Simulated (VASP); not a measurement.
**Al16As16H (a cell with a defect): relaxation of the atoms with PBE**

System: Al16As16H (a cell with a defect).

```
CELL_PARAMETERS angstrom
-5.72791 5.72791 -5.72791
-5.72791 -5.72791 5.72791
5.72791 5.72791 5.72791
ATOMIC_POSITIONS crystal
Al 0.75074 0.75074 0.50230
Al 0.50156 0.00000 0.49926
Al 0.49844 0.74770 0.74844
Al 0.24260 0.24260 0.49260
Al 0.24926 0.00000 0.75156
Al 0.25230 0.75074 0.00074
Al 0.00000 0.50156 0.49926
Al 0.00000 0.24926 0.75156
Al 0.00000 0.00000 0.00740
Al 0.00000 0.75740 0.25000
Al 0.74770 0.49844 0.74844
Al 0.75074 0.25230 0.00074
Al 0.75740 0.00000 0.25000
Al 0.49844 0.49844 0.99770
Al 0.50156 0.24926 0.25000
Al 0.24926 0.50156 0.25000
As 0.00000 0.00000 0.75374
As 0.75000 0.25000 0.75000
As 0.74725 0.00000 0.99725
As 0.49626 0.49626 0.74626
As 0.50000 0.25000 0.00000
As 0.50374 0.00000 0.25000
As 0.25000 0.75000 0.75000
As 0.25000 0.50000 0.00000
As 0.25275 0.25275 0.25000
As 0.25275 0.00000 0.50275
As 0.00000 0.74725 0.99725
As 0.00000 0.50374 0.25000
As 0.00000 0.25275 0.50275
As 0.74725 0.74725 0.25000
As 0.75000 0.50000 0.50000
As 0.50000 0.75000 0.50000
H 0.00000 0.00000 0.25000
```

This cell differs from its parent crystal: with an interstitial atom.

```
Program                : VASP 6.6.1
Task                   : relaxation of the atoms
Functional             : PBE
Potentials or basis    : VASP PAW PBE potentials, release 64 (Al, As, H)
Cutoff                 : 520 eV
k mesh                 : 3 × 3 × 3
Occupations            : gaussian, width 0.01 eV
Spin                   : no spin polarisation
Dipole correction      : no
Charge                 : 1
Further INCAR settings : LREAL = Auto; ALGO = Normal; EDIFF = 1e-07; IBRION = 2; EDIFFG = -0.025; NSW = 65; NELECT = 128.0
```

The energy gained by relaxing is 0.6 meV/atom, the ionic steps are 7 and the largest force after relaxing is 0.017 eV/Å.

Forces in eV/Å, atoms in the order of the input:
```
Al   0.001  0.003  0.003
Al  -0.003  0.001 -0.003
Al   0.003 -0.001 -0.003
Al   0.008 -0.008 -0.008
Al   0.003  0.001  0.003
Al  -0.003  0.003 -0.001
Al  -0.003 -0.003  0.001
Al   0.003  0.003  0.001
Al   0.008  0.008  0.008
Al  -0.008 -0.008  0.008
Al   0.003 -0.003 -0.001
Al  -0.003 -0.001  0.003
Al  -0.008  0.008 -0.008
Al   0.001 -0.003 -0.003
Al  -0.001  0.003 -0.003
Al  -0.001 -0.003  0.003
As  -0.008 -0.008 -0.008
As   0.000  0.000  0.000
As   0.000  0.017  0.000
As  -0.008  0.008  0.008
As   0.000  0.000  0.000
As   0.008 -0.008  0.008
As   0.000  0.000  0.000
As   0.000  0.000  0.000
As   0.017  0.000  0.000
As   0.000 -0.017  0.000
As   0.000  0.000  0.017
As   0.008  0.008 -0.008
As   0.000  0.000 -0.017
As  -0.017  0.000  0.000
As   0.000  0.000  0.000
As   0.000  0.000  0.000
H    0.000  0.000  0.000
```

Step by step:
| step | energy change (eV) | largest force (eV/Å) | pressure (GPa) |
| --- | --- | --- | --- |
| 1 | 0.0000 | 0.1786 | -1.58 |
| 2 | -0.0066 | 0.1199 | -1.58 |
| 3 | -0.0113 | 0.0666 | -1.58 |
| 4 | -0.0151 | 0.0669 | -1.58 |
| 5 | -0.0196 | 0.0567 | -1.59 |
| 6 | -0.0199 | 0.0563 | -1.59 |
| 7 | -0.0210 | 0.0169 | -1.61 |

Final structure:
```
Al As H
1.0
    -5.72791    5.72791   -5.72791
    -5.72791   -5.72791    5.72791
     5.72791    5.72791    5.72791
Al As H
16 16 1
Direct
  0.75123 0.75123 0.50370
  0.50247 0.00000 0.49877
  0.49753 0.74630 0.74753
  0.23752 0.23752 0.48752
  0.24877 0.00000 0.75247
  0.25370 0.75123 0.00123
  0.00000 0.50247 0.49877
  0.00000 0.24877 0.75247
  0.00000 0.00000 0.01248
  0.00000 0.76248 0.25000
  0.74630 0.49753 0.74753
  0.75123 0.25370 0.00123
  0.76248 0.00000 0.25000
  0.49753 0.49753 0.99630
  0.50247 0.24877 0.25000
  0.24877 0.50247 0.25000
  0.00000 0.00000 0.75640
  0.75000 0.25000 0.75000
  0.74547 0.00000 0.99547
  0.49360 0.49360 0.74360
  0.50000 0.25000 0.00000
  0.50640 0.00000 0.25000
  0.25000 0.75000 0.75000
  0.25000 0.50000 0.00000
  0.25453 0.25453 0.25000
  0.25453 0.00000 0.50453
  0.00000 0.74547 0.99547
  0.00000 0.50640 0.25000
  0.00000 0.25453 0.50453
  0.74547 0.74547 0.25000
  0.75000 0.50000 0.50000
  0.50000 0.75000 0.50000
  0.00000 0.00000 0.25000
```

Levels at points of the mesh, in eV from the Fermi level:
```
           k point  band 62  band 63  band 64  band 65  band 66  band 67
(0.00, 0.00, 0.00)    -0.52     0.20     0.20     0.20     1.78     1.78
```

Run time: 9.8 min on 4 MPI ranks on Intel(R) Xeon(R) Platinum 8559C (Emerald Rapids), with other jobs on the host, peak memory 1.2 GiB a rank.

Caveat: the cell carries a net charge on a neutralising background, which shifts energy and pressure; the cell differs from its parent crystal (with an interstitial atom); the cell is charged against a uniform background, so pressure and absolute levels hang on convention.
